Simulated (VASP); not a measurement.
# AlInAs2 (P-4m2) in VASP: a series of runs

Runs on AlInAs2. Level: PBE. Tasks: single point, relaxation of cell and atoms.

Everything below comes from runs of VASP 6.6.1. Logs are shortened: lines on timing, memory, paths and dates and some standing lists are left out, and cuts for length are marked.

## 1. The cell of the first run

The structure is tetragonal, space group P-4m2 (No. 115). The conventional cell has a = 4.204 Å, b = 4.204 Å, c = 17.902 Å, α = 90.00°, β = 90.00°, γ = 90.00°. Within 3.3 Å of Al (site symmetry 2mm) lie 4 As at 2.50 to 2.51 Å. Within 3.3 Å of Al (site symmetry -4m2) lie 4 As at 2.51 Å. As (site symmetry 2mm) has 4 Al at 2.51 Å within 3.3 Å. As (site symmetry 2mm) has 2 Al at 2.50 Å and 2 In at 2.65 Å within 3.3 Å. Within 3.5 Å of As (site symmetry 2mm) lie 4 In at 2.64 to 2.65 Å. In (site symmetry 2mm) has 4 As at 2.64 to 2.65 Å within 3.5 Å. In (site symmetry -4m2) has 4 As at 2.65 Å within 3.5 Å.

## 2. Single point, PBE

Contents of INCAR:

```
PREC     = Accurate       # precision mode
ENCUT    = 520            # plane-wave cutoff, eV
EDIFF    = 1E-6           # SCF threshold, eV
ISMEAR   = 0              # smearing method
SIGMA    = 0.1            # smearing width, eV
LREAL    = False          # projectors in reciprocal space
LASPH    = True           # aspherical terms in the spheres
NELM     = 100            # most SCF steps
ALGO     = Normal         # electronic algorithm
ISIF     = 2              # what is computed and relaxed
LWAVE    = False          # write WAVECAR
LCHARG   = False          # write CHGCAR
GGA      = PE             # functional
NBANDS   = 51             # bands
```

Contents of KPOINTS:

```
regular mesh
0
Gamma
  8 8 2
```

Contents of POSCAR:

```
AlInAs2
1.0
    4.2036435906      0.0000000000      0.0000000000
    0.0000000000      4.2036435906      0.0000000000
    0.0000000000      0.0000000000     17.9020901204
Al As In
3 6 3
Direct
    0.0000000000      0.0000000000      0.0124722320
    0.5000000000      0.5000000000      0.1666666667
    0.0000000000      0.0000000000      0.3208611013
    0.0000000000      0.5000000000      0.0895833811
    0.5000000000      0.0000000000      0.2437499523
    0.0000000000      0.5000000000      0.3967264273
    0.5000000000      0.0000000000      0.5769368427
    0.0000000000      0.5000000000      0.7563964907
    0.5000000000      0.0000000000      0.9366069060
    0.5000000000      0.5000000000      0.4872865774
    0.0000000000      0.0000000000      0.6666666667
    0.5000000000      0.5000000000      0.8460467559
```

Potentials or basis: VASP PAW PBE potentials, release 64 (Al, As, In_d).

The run is started by

```sh
$ cat potpaw_PBE.64/Al/POTCAR potpaw_PBE.64/As/POTCAR potpaw_PBE.64/In_d/POTCAR > POTCAR
$ mpirun -np 1 vasp_std > vasp.out
```

OUTCAR:

```text
PREC = Accurate
   ENCUT = 520
   EDIFF = 1E-6
   ISMEAR = 0
   LREAL = False
   LASPH = True
   NELM = 100
   ISIF = 2
   GGA = PE

 ion  position               nearest neighbor table
   1  0.000  0.000  0.012-   9 2.50   9 2.50   4 2.51   4 2.51
   2  0.500  0.500  0.167-   5 2.51   5 2.51   4 2.51   4 2.51
   3  0.000  0.000  0.321-   6 2.50   6 2.50   5 2.51   5 2.51
   4  0.000  0.500  0.090-   2 2.51   2 2.51   1 2.51   1 2.51
   5  0.500  0.000  0.244-   2 2.51   2 2.51   3 2.51   3 2.51
   6  0.000  0.500  0.397-   3 2.50   3 2.50  10 2.65  10 2.65
   7  0.500  0.000  0.577-  10 2.64  10 2.64  11 2.65  11 2.65
   8  0.000  0.500  0.756-  12 2.64  12 2.64  11 2.65  11 2.65
   9  0.500  0.000  0.937-   1 2.50   1 2.50  12 2.65  12 2.65
  10  0.500  0.500  0.487-   7 2.64   7 2.64   6 2.65   6 2.65
  11  0.000  0.000  0.667-   8 2.65   8 2.65   7 2.65   7 2.65
  12  0.500  0.500  0.846-   8 2.64   8 2.64   9 2.65   9 2.65

  LATTYP: Found a simple tetragonal cell.
 ALAT       =     4.2036435906
 C/A-ratio  =     4.2587078887

  Lattice vectors:

 A1 = (   4.2036435906,   0.0000000000,   0.0000000000)
 A2 = (   0.0000000000,   4.2036435906,   0.0000000000)
 A3 = (   0.0000000000,   0.0000000000,  17.9020901204)

Analysis of symmetry for initial positions (statically):
=====================================================================
 Subroutine PRICEL returns:
 Original cell was already a primitive cell.

 Routine SETGRP: Setting up the symmetry group for a
 simple tetragonal supercell.

 Subroutine GETGRP returns: Found  8 space group operations
 (whereof  4 operations were pure point group operations)
 out of a pool of 16 trial point group operations.

The static configuration has the point symmetry C_2v.
 The point group associated with its full space group is D_2d.

Analysis of symmetry for dynamics (positions and initial velocities):
=====================================================================
 Subroutine PRICEL returns:
 Original cell was already a primitive cell.

 Routine SETGRP: Setting up the symmetry group for a
 simple tetragonal supercell.

 Subroutine GETGRP returns: Found  8 space group operations
 (whereof  4 operations were pure point group operations)
 out of a pool of 16 trial point group operations.

The dynamic configuration has the point symmetry C_2v.
 The point group associated with its full space group is D_2d.

 Subroutine INISYM returns: Found  8 space group operations
 (whereof  4 operations are pure point group operations),
 and found     1 'primitive' translations

----------------------------------------------------------------------------------------

                                     Primitive cell

  volume of cell :     316.3410

  direct lattice vectors                    reciprocal lattice vectors
     4.203643591  0.000000000  0.000000000     0.237888864  0.000000000  0.000000000
     0.000000000  4.203643591  0.000000000     0.000000000  0.237888864  0.000000000
     0.000000000  0.000000000 17.902090120     0.000000000  0.000000000  0.055859399

  length of vectors
     4.203643591  4.203643591 17.902090120     0.237888864  0.237888864  0.055859399

  position of ions in fractional coordinates (direct lattice)
     0.000000000  0.000000000  0.012472232
     0.500000000  0.500000000  0.166666667
     0.000000000  0.000000000  0.320861101
     0.000000000  0.500000000  0.089583381
     0.500000000  0.000000000  0.243749952
     0.000000000  0.500000000  0.396726427
     0.500000000  0.000000000  0.576936843
     0.000000000  0.500000000  0.756396491
     0.500000000  0.000000000  0.936606906
     0.500000000  0.500000000  0.487286577
     0.000000000  0.000000000  0.666666667
     0.500000000  0.500000000  0.846046756

  ion indices of the primitive-cell ions
   primitive index   ion index
                 1           1
                 2           2
                 3           3
                 4           4
                 5           5
                 6           6
                 7           7
                 8           8
                 9           9
                10          10
                11          11
                12          12

----------------------------------------------------------------------------------------

 KPOINTS: regular mesh

Automatic generation of k-mesh.
 Grid dimensions read from file:
 generate k-points for:    8    8    2

 Generating k-lattice:

  Cartesian coordinates                     Fractional coordinates (reciprocal lattice)
     0.029736108  0.000000000  0.000000000     0.125000000  0.000000000  0.000000000
     0.000000000  0.029736108  0.000000000     0.000000000  0.125000000  0.000000000
     0.000000000  0.000000000  0.027929700     0.000000000  0.000000000  0.500000000

  Length of vectors
     0.029736108  0.029736108  0.027929700

  Shift w.r.t. Gamma in fractional coordinates (k-lattice)
     0.000000000  0.000000000  0.000000000

[... 40 lines left out ...]
   NFREE  =      0    steps in history (QN), initial steepest desc. (CG)
   ISIF   =      2    stress and relaxation
   ISYM   =      2    0-nonsym 1-usesym 2-fastsym
   POTIM  = 0.5000    time-step for ionic-motion
   TEBEG  =    0.0;   TEEND  =   0.0 temperature during run
   PSTRESS=    0.0 pullay stress
   NELECT =      78.0000    total number of electrons
   NUPDOWN=      -1.0000    fix difference up-down
   EMIN   =  10.00;   EMAX   =-10.00  energy-range for DOS
   EFERMI =   0.00;   METHOD = LEGACY
   ISMEAR =     0;   SIGMA  =   0.10  broadening in eV -4-tet -1-fermi 0-gaus
   EFERMI_NEDOS =   21; number of points for ismear=-14 and -15
   IALGO  =     38    algorithm
   IMIX   =      4    mixing-type and parameters
     AMIX     =   0.40;   BMIX     =  1.00
     AMIX_MAG =   1.60;   BMIX_MAG =  1.00
  volume/ion in A,a.u.               =      26.36       177.90
  Fermi-wavevector in a.u.,A,eV,Ry     =   1.026568  1.939933 14.338398  1.053843
  Thomas-Fermi vector in A             =   2.160468
   LORBIT       =      0    0 simple, 1 ext, 2 COOP (PROOUT), +10 PAW based schemes
   GGA     = PE    functional components
   LHFCALC =     F    Hartree Fock is set to
   AEXX    =    0.0000 exact exchange contribution
   IVDW    =     0    specifies the selected vdW correction
   LEPSILON=     F    determine dielectric tensor
   LRPA    =     F    only Hartree local field effects (RPA)
 non-spin polarized calculation
 Gauss-broadening in eV      SIGMA  =   0.10
  energy-cutoff  :      520.00
  volume of cell :      316.34
 maximum number of plane-waves:      8552
 NGX is ok and might be reduce to    32
   NGX = 15   NGY = 15   NGZ = 67

 number of electron      78.0000018 magnetization

 Free energy of the ion-electron system (eV)
  ---------------------------------------------------
  ext. energy  EPLUGINS =         0.00000000
  ---------------------------------------------------
  free energy    TOTEN  =       -51.08690372 eV

  energy without entropy =      -51.08684872  energy(sigma->0) =      -51.08687622

 E-fermi :   4.1190     XC(G=0):  -8.8874

 val. band max:        3.9239548706   @ k =   0.0000   0.0000   0.0000
 cond. band min:       4.2880202691   @ k =   0.0000   0.0000   0.0000
 fundamental gap:      0.3640653985
 Fermi energy:         4.1189621040

 k-point     1 :       0.0000    0.0000    0.0000
  band No.  band energies     occupation
      1     -10.4622      2.00000
      2     -10.4156      2.00000
      3     -10.3625      2.00000
      4     -10.3015      2.00000
      5     -10.3015      2.00000
      6     -10.2800      2.00000
[... 43 lines left out ...]
     50       6.9714      0.00000
     51       7.8597      0.00000

 k-point     2 :       0.1250    0.0000    0.0000
  band No.  band energies     occupation
      1     -10.4574      2.00000
      2     -10.4121      2.00000
      3     -10.3581      2.00000
      4     -10.3131      2.00000
      5     -10.2997      2.00000
      6     -10.2882      2.00000
[... 1180 lines left out ...]
 k-point    24 :       0.5000    0.1250    0.5000
  band No.  band energies     occupation
      1     -10.4373      2.00000
      2     -10.4335      2.00000
      3     -10.3811      2.00000
      4     -10.3366      2.00000
      5     -10.2931      2.00000
      6     -10.2915      2.00000
[... 43 lines left out ...]
     50       8.2088      0.00000
     51       8.2722      0.00000

 [... further k-points ...]
[... 5 lines left out ...]
  --------------------------------------------------------------------------------------
  -------------------------------------------------------------------------------------
  Total        0.1935212      0.1935212      0.1889242      0.0000000      0.0000000      0.0000000
  in kB        0.9801299      0.9801299      0.9568474      0.0000000      0.0000000      0.0000000
  external PRESSURE =       0.9723691 kB  Pullay stress =       0.0000000 kB

 VOLUME and BASIS-vectors are now :
 -----------------------------------------------------------------------------
  energy-cutoff  :      520.00
  volume of cell :      316.34
      direct lattice vectors                 reciprocal lattice vectors
     4.203643591  0.000000000  0.000000000     0.237888864  0.000000000  0.000000000
     0.000000000  4.203643591  0.000000000     0.000000000  0.237888864  0.000000000
     0.000000000  0.000000000 17.902090120     0.000000000  0.000000000  0.055859399

 POSITION                                       TOTAL-FORCE (eV/Angst)
 -----------------------------------------------------------------------------------
      0.00000      0.00000      0.22328         0.000000      0.000000      0.000915
      2.10182      2.10182      2.98368         0.000000      0.000000     -0.000000
      0.00000      0.00000      5.74408         0.000000      0.000000     -0.000915
      0.00000      2.10182      1.60373         0.000000      0.000000      0.000304
      2.10182      0.00000      4.36363         0.000000      0.000000     -0.000304
      0.00000      2.10182      7.10223         0.000000      0.000000      0.003098
      2.10182      0.00000     10.32838         0.000000      0.000000     -0.000348
      0.00000      2.10182     13.54108         0.000000      0.000000      0.000348
      2.10182      0.00000     16.76722         0.000000      0.000000     -0.003098
      2.10182      2.10182      8.72345         0.000000      0.000000      0.000666
      0.00000      0.00000     11.93473         0.000000      0.000000     -0.000000
      2.10182      2.10182     15.14601         0.000000      0.000000     -0.000666
 -----------------------------------------------------------------------------------
    total drift:                                0.000000      0.000000     -0.000002

  FREE ENERGIE OF THE ION-ELECTRON SYSTEM (eV)
  ---------------------------------------------------
  free  energy   TOTEN  =       -51.0869037162 eV

  energy  without entropy=      -51.0868487154  energy(sigma->0) =      -51.08687622
```

Run time: 6.3 min. Hardware: 1 thread of Intel Xeon Platinum 8488C (Sapphire Rapids), shared host; peak memory 0.61 GiB.

Results:

```
Free energy            : -51.0869 eV
Pressure               : 0.1 GPa
Largest force          : 0.003 eV/Å
Band gap on the k mesh : 0.36 eV, direct
```

Forces on the atoms (eV/Å):
```
Al   0.000  0.000  0.001
Al   0.000  0.000  0.000
Al   0.000  0.000 -0.001
As   0.000  0.000  0.000
As   0.000  0.000  0.000
As   0.000  0.000  0.003
As   0.000  0.000  0.000
As   0.000  0.000  0.000
As   0.000  0.000 -0.003
In   0.000  0.000  0.001
In   0.000  0.000  0.000
In   0.000  0.000 -0.001
```

Caveat: spin-orbit coupling is left out, which moves the levels of the heavy elements.

## 3. Single point, PBE

Contents of INCAR:

```
  ALGO = Normal
  EDIFF = 1E-6
  ENCUT = 520
  GGA = PE
  ISIF = 2
  ISMEAR = 0
  LASPH = T
  LCHARG = F
  LREAL = F
  LWAVE = F
  NBANDS = 21
  NELM = 100
  PREC = Accurate
  SIGMA = 0.1
```

Contents of KPOINTS:

```
k-points
0
Gamma
  8 8 6
```

Contents of POSCAR:

```
AlInAs2
1.0
    4.2024553376      0.0000000000      0.0000000000
    0.0000000000      4.2024553376      0.0000000000
    0.0000000000      0.0000000000      5.9583025860
Al In As
1 1 2
Direct
    0.0000000000      0.0000000000      0.0000000000
    0.5000000000      0.5000000000      0.5000000000
    0.0000000000      0.5000000000      0.2281296419
    0.5000000000      0.0000000000      0.7718703581
```

Potentials or basis: VASP PAW PBE potentials, release 64 (Al, In_d, As).

The run is started by

```sh
$ cat potpaw_PBE.64/Al/POTCAR potpaw_PBE.64/In_d/POTCAR potpaw_PBE.64/As/POTCAR > POTCAR
$ mpirun -np 1 vasp_std > vasp.out
```

Wall time 77 s (1 thread of Intel Xeon Platinum 8488C (Sapphire Rapids), shared host); peak memory 0.29 GiB.

It converged, with:

```
Free energy            : -17.0457 eV
Pressure               : 0.1 GPa
Largest force          : 0.003 eV/Å
Band gap on the k mesh : 0.49 eV, direct
```

Forces in eV/Å, atoms in the order of the input:
```
Al   0.000  0.000  0.000
In   0.000  0.000  0.000
As   0.000  0.000  0.003
As   0.000  0.000 -0.003
```

Levels at points of the mesh, in eV from the valence-band top:
```csv
k point,band 10,band 11,band 12,band 13,band 14,band 15,band 16,band 17
"(0.00, 0.00, 0.00)",-2.26,-0.29,0.00,0.00,0.49,1.76,2.08,4.01
"(0.50, 0.00, 0.00)",-2.88,-2.60,-1.33,-0.67,2.51,3.19,4.89,4.93
"(0.50, 0.50, 0.00)",-2.35,-2.15,-2.15,-1.98,1.49,1.52,1.52,2.70
"(0.00, 0.00, 0.50)",-1.72,-1.72,-1.03,-1.03,2.08,2.49,2.95,3.41
"(0.50, 0.00, 0.50)",-1.31,-0.98,-0.84,-0.56,1.11,1.48,4.18,4.52
"(0.50, 0.50, 0.50)",-3.05,-2.84,-2.71,-2.71,4.31,4.31,4.31,4.96
```

Caveat: spin-orbit coupling is left out, which moves the levels of the heavy elements.

## 4. Relaxation of cell and atoms, PBE

Contents of INCAR:

```
SYSTEM = AlInAs2
ALGO = Normal
EDIFF = 1E-7
EDIFFG = -0.01
ENCUT = 600
GGA = PE
IBRION = 2
ISIF = 3
ISMEAR = 0
LASPH = .True.
LCHARG = .False.
LREAL = .False.
LWAVE = .False.
NELM = 100
NSW = 65
PREC = Accurate
SIGMA = 0.1
```

Contents of KPOINTS:

```
k-points
0
Gamma
  8 8 6
  0 0 0
```

Contents of POSCAR:

```
AlInAs2
1.0
    4.2129453106      0.0000000000      0.0000000000
    0.0000000000      4.2129453106      0.0000000000
    0.0000000000      0.0000000000      5.9580043958
Al In As
1 1 2
Direct
    0.0000000000      0.0000000000      0.0000000000
    0.5000000000      0.5000000000      0.5000000000
    0.0000000000      0.5000000000      0.2500000000
    0.5000000000      0.0000000000      0.7500000000
```

The run is started by

```sh
$ cat potpaw_PBE.64/Al/POTCAR potpaw_PBE.64/In_d/POTCAR potpaw_PBE.64/As/POTCAR > POTCAR
$ mpirun -np 1 vasp_std > vasp.out
```

Run time: 6.1 min. Hardware: 1 thread of Intel Xeon Platinum 8488C (Sapphire Rapids), shared host; peak memory 0.36 GiB.

Results (log left out):

* Free energy: -17.0459 eV
* Relaxed volume: 26.36 Å³/atom
* Relaxed cell: a = 4.208 Å, b = 4.208 Å, c = 5.957 Å, α = 90.00°, β = 90.00°, γ = 90.00°
* Space group after relaxing (to 0.05 Å): P-4m2 (No. 115)
* Energy gained by relaxing: 44.2 meV/atom
* Ionic steps: 7
* Pressure after relaxing: 0.0 GPa
* Band gap on the k mesh: 0.47 eV, direct

Step by step:
```
step  energy change (eV)  largest force (eV/Å)  pressure (GPa)  volume (Å³)
   1              0.0000                1.3701            0.52       105.75
   2             -0.1317                0.6406           -0.65       107.07
   3             -0.1635                0.1034           -1.36       108.13
   4             -0.1742                0.0579            0.64       104.26
   5             -0.1768                0.0066            0.00       105.41
   6             -0.1768                0.0042           -0.03       105.46
   7             -0.1768                0.0009           -0.02       105.46
```

Final structure:
```
Al In As
1.0
     4.20756    0.00000    0.00000
     0.00000    4.20756    0.00000
     0.00000    0.00000    5.95672
Al In As
1 1 2
Direct
  0.00000 0.00000 0.00000
  0.50000 0.50000 0.50000
  0.00000 0.50000 0.22819
  0.50000 0.00000 0.77181
```

Levels at points of the mesh, in eV from the valence-band top:
| k point | band 9 | band 10 | band 11 | band 12 | band 13 | band 14 | band 15 | band 16 | band 17 |
| --- | --- | --- | --- | --- | --- | --- | --- | --- | --- |
| (0.00, 0.00, 0.00) | -2.26 | -2.26 | -0.28 | 0.00 | 0.00 | 0.47 | 1.76 | 2.08 | 4.01 |
| (0.50, 0.00, 0.00) | -4.60 | -2.87 | -2.59 | -1.33 | -0.67 | 2.50 | 3.18 | 4.89 | 4.93 |
| (0.50, 0.50, 0.00) | -5.49 | -2.34 | -2.14 | -2.14 | -1.97 | 1.50 | 1.53 | 1.53 | 2.71 |
| (0.00, 0.00, 0.50) | -3.09 | -1.71 | -1.71 | -1.03 | -1.03 | 2.08 | 2.48 | 2.95 | 3.40 |
| (0.50, 0.00, 0.50) | -5.37 | -1.31 | -0.97 | -0.83 | -0.56 | 1.11 | 1.47 | 4.19 | 4.51 |
| (0.50, 0.50, 0.50) | -5.21 | -3.04 | -2.83 | -2.70 | -2.70 | 4.31 | 4.32 | 4.32 | 4.97 |

Caveat: spin-orbit coupling is left out, which moves the levels of the heavy elements.

## 5. The runs side by side

| task | potentials or basis | cell | k mesh | cutoff (eV) | gap on the mesh (eV) | pressure (GPa) |
| --- | --- | --- | --- | --- | --- | --- |
| single point | VASP PAW PBE potentials, release 64 (Al, As, In_d) | a = 4.204, b = 4.204, c = 17.902 Å, 12 atoms | 8 × 8 × 2 | 520 | 0.36 | 0.1 |
| single point | VASP PAW PBE potentials, release 64 (Al, In_d, As) | a = 4.202, b = 4.202, c = 5.958 Å, 4 atoms | 8 × 8 × 6 | 520 | 0.49 | 0.1 |
| relaxation of cell and atoms | VASP PAW PBE potentials, release 64 (Al, In_d, As) | relaxed from a = 4.213, b = 4.213, c = 5.958 Å, 4 atoms | 8 × 8 × 6 | 600 | 0.47 | 0.0 |

Alike in all rows: level PBE; no spin polarisation; smearing gaussian 0.1 eV.

Caveats: spin-orbit coupling is left out, which moves the levels of the heavy elements.

Total energies depend on the potentials used, so only differences within one code and one set of settings carry meaning.
